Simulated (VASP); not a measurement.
Wanted: the native input for a VASP 6.6.1 run.

```
Task                   : single point
Functional             : r2SCAN
Potentials or basis    : VASP PAW PBE potentials, release 64 (Yb)
Cutoff                 : 520 eV
k mesh                 : 4 × 4 × 4
Occupations            : fermi-dirac, width 0.1 eV
Spin                   : no spin polarisation
Dipole correction      : no
Further INCAR settings : ALGO = Normal; EDIFF = 1e-07; NBANDS = 106
```

The system is Yb.

```xyz
8
Lattice="6.5789 0.0000 0.0000 0.0000 6.5789 0.0000 0.0000 0.0000 6.5789" Properties=species:S:1:pos:R:3 pbc="T T T"
Yb    6.5789    0.0000    6.5789
Yb    3.2895    3.2895    3.2895
Yb    1.6447    6.5789    3.2895
Yb    4.9342    6.5789    3.2895
Yb    3.2895    1.6447    6.5789
Yb    3.2895    4.9342    6.5789
Yb    0.0000    3.2895    1.6447
Yb    0.0000    3.2895    4.9342
```

One way to write it, as run:

POSCAR

```
Yb
1.0
    6.5789157208      0.0000000000      0.0000000000
    0.0000000000      6.5789157208      0.0000000000
    0.0000000000      0.0000000000      6.5789157208
Yb
8
Direct
    1.0000000000      0.0000000000      1.0000000000
    0.5000000000      0.5000000000      0.5000000000
    0.2500000000      1.0000000000      0.5000000000
    0.7500000000      1.0000000000      0.5000000000
    0.5000000000      0.2500000000      1.0000000000
    0.5000000000      0.7500000000      1.0000000000
    0.0000000000      0.5000000000      0.2500000000
    0.0000000000      0.5000000000      0.7500000000
```

INCAR.step1

```
SYSTEM = Yb
PREC = Accurate ; ENCUT = 520
ISMEAR = -1 ; SIGMA = 0.1
LREAL = .False. ; LASPH = .True.
NELM = 100 ; NBANDS = 106
GGA = PE ; ALGO = Normal
EDIFF = 1E-4 ; LWAVE = .True.
LCHARG = .False.
```

INCAR.step2

```
SYSTEM = Yb
PREC = Accurate ; ENCUT = 520
EDIFF = 1E-7 ; ISMEAR = -1
SIGMA = 0.1 ; LREAL = .False.
LASPH = .True. ; NELM = 100
ALGO = Normal ; ISIF = 2
LWAVE = .False. ; LCHARG = .False.
METAGGA = R2SCAN ; LMIXTAU = .True.
NBANDS = 106 ; ISTART = 1
```

KPOINTS

```
regular mesh
0
Gamma
  4 4 4
  0 0 0
```

Potentials or basis: VASP PAW PBE potentials, release 64 (Yb).

The run is started by

```bash
$ cat potpaw_PBE.64/Yb/POTCAR > POTCAR
$ cp INCAR.step1 INCAR
$ mpirun -np 1 vasp_std > vasp.out
$ cp INCAR.step2 INCAR
$ mpirun -np 1 vasp_std > vasp.out
```

Results of the run:

The pressure is -0.3 GPa. The band gap on the k mesh is zero (bands 96 and 97 overlap by 0.28 eV).

Caveat: the PAW data sets were made with another functional, which shifts forces and pressure a little; spin-orbit coupling is left out, which moves the levels of the heavy elements.

Wall time 77 min on 1 thread of Intel(R) Xeon(R) 6975P-C (Granite Rapids), on a shared host, peak memory 0.54 GiB.
